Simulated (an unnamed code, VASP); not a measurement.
**Zr3SiO8: VASP beside the unnamed code**

INCAR

```
SYSTEM = Zr3SiO8
PREC     = Accurate       ! precision mode
ENCUT    = 600            ! plane-wave cutoff, eV
EDIFF    = 1E-6           ! SCF threshold, eV
ISMEAR   = 0              ! smearing method
SIGMA    = 0.02           ! smearing width, eV
LREAL    = .FALSE.        ! projectors in reciprocal space
LASPH    = .TRUE.         ! aspherical terms in the spheres
NELM     = 100            ! most SCF steps
ALGO     = Normal         ! electronic algorithm
ISIF     = 3              ! what is computed and relaxed
LWAVE    = .FALSE.        ! write WAVECAR
LCHARG   = .FALSE.        ! write CHGCAR
GGA      = PE             ! functional
IBRION   = 2              ! ionic algorithm
NSW      = 100            ! ionic steps
EDIFFG   = -0.01          ! ionic threshold
```

File KPOINTS:

```
Automatic mesh
0
G
  4 4 4
  0 0 0
```

The input POSCAR:

```
Zr3SiO8
1.0
    6.1121757038      0.0000000000      0.0000000000
    0.0000000000      6.1121757038      0.0000000000
    0.0000000000      0.0000000000      8.7218841997
Zr Si O
3 1 8
Direct
    0.5000000000      0.0000000000      0.2779130541
    0.0000000000      0.5000000000      0.7220869459
    0.5000000000      0.5000000000      0.0000000000
    0.0000000000      0.0000000000      0.5000000000
    0.0000000000      0.7765882284      0.6047080052
    0.5000000000      0.2479462073      0.1382053842
    0.0000000000      0.2234117716      0.6047080052
    0.5000000000      0.7520537927      0.1382053842
    0.2234117716      0.0000000000      0.3952919948
    0.7520537927      0.5000000000      0.8617946158
    0.7765882284      0.0000000000      0.3952919948
    0.2479462073      0.5000000000      0.8617946158
```

Input for the unnamed code:

```yaml
crystal:
  lattice:
    - [6.1121757038, 0.0, 0.0]
    - [0.0, 6.1121757038, 0.0]
    - [0.0, 0.0, 8.7218841997]
  atoms:
    - { symbol: Zr, position: [0.5, 0.0, 0.2779130541] }
    - { symbol: Zr, position: [0.0, 0.5, 0.7220869459] }
    - { symbol: Zr, position: [0.5, 0.5, 0.0] }
    - { symbol: Si, position: [0.0, 0.0, 0.5] }
    - { symbol: O, position: [0.0, 0.7765882284, 0.6047080052] }
    - { symbol: O, position: [0.5, 0.2479462073, 0.1382053842] }
    - { symbol: O, position: [0.0, 0.2234117716, 0.6047080052] }
    - { symbol: O, position: [0.5, 0.7520537927, 0.1382053842] }
    - { symbol: O, position: [0.2234117716, 0.0, 0.3952919948] }
    - { symbol: O, position: [0.7520537927, 0.5, 0.8617946158] }
    - { symbol: O, position: [0.7765882284, 0.0, 0.3952919948] }
    - { symbol: O, position: [0.2479462073, 0.5, 0.8617946158] }
basis:
  ecutwfc: 420
kpoints:
  mp_grid: { grid: [4, 4, 4] }
hamiltonian:
  xc: pbe
scf:
  occupations: { method: gaussian, width: 0.02 }
output:
  forces: true
  stress: true
  eigenvalues: true
relax:
  adjacent_minimum: "off"
  f_tol: 0.01
  max_steps: 80
  cell: { stress_tol: 0.05 }
```

Alike in both runs: task relaxation of cell and atoms; functional PBE; k mesh 4 × 4 × 4; occupations gaussian, width 0.02 eV; no spin polarisation.

|  | VASP | unnamed code |
| --- | --- | --- |
| version | VASP 6.6.1 | unnamed code |
| potentials or method | VASP PAW PBE potentials, release 64 (Zr_sv, Si, O) | scalar-relativistic, plane waves, PAW |
| plane-wave cutoff (eV) | 600 | 420 |
| valence electrons in the cell | 88 | 88 |

VASP gave:

| Property | Result |
| --- | --- |
| gap on the k mesh at the Fermi level, each at its own relaxed structure (eV) | 4.53 |
| relaxed volume (Å³/atom) | 27.21 |
| relaxed length of the cell vector where the two differ most in proportion (Å) | 8.735 |

Task: What did the unnamed code give for the same quantities?

Result: gap on the k mesh at the Fermi level, each at its own relaxed structure (eV): 4.53; relaxed volume (Å³/atom): 27.19; relaxed length of the cell vector where the two differ most in proportion (Å): 8.732.

Time and hardware:

|  | VASP | unnamed code |
| --- | --- | --- |
| wall time | not given | 36 s |
| run on | 1 core | 1 thread |
| processor | Intel Xeon 6975P-C (Granite Rapids) | AMD EPYC 9R45 (Zen 5) |
| launch command | `mpirun -np 1 vasp_std > vasp.out` | `dft run input.yaml --threads 1 --pin off --max-ram 2560MiB --backend cpu --events-out ev --progress --plain --runs-dir out` |

Each run was timed once on a host shared with other jobs, which can slow it. The unnamed code's time covers its whole relaxation, of 3 steps. The unnamed code was a development build. These times show the scale of the cost.
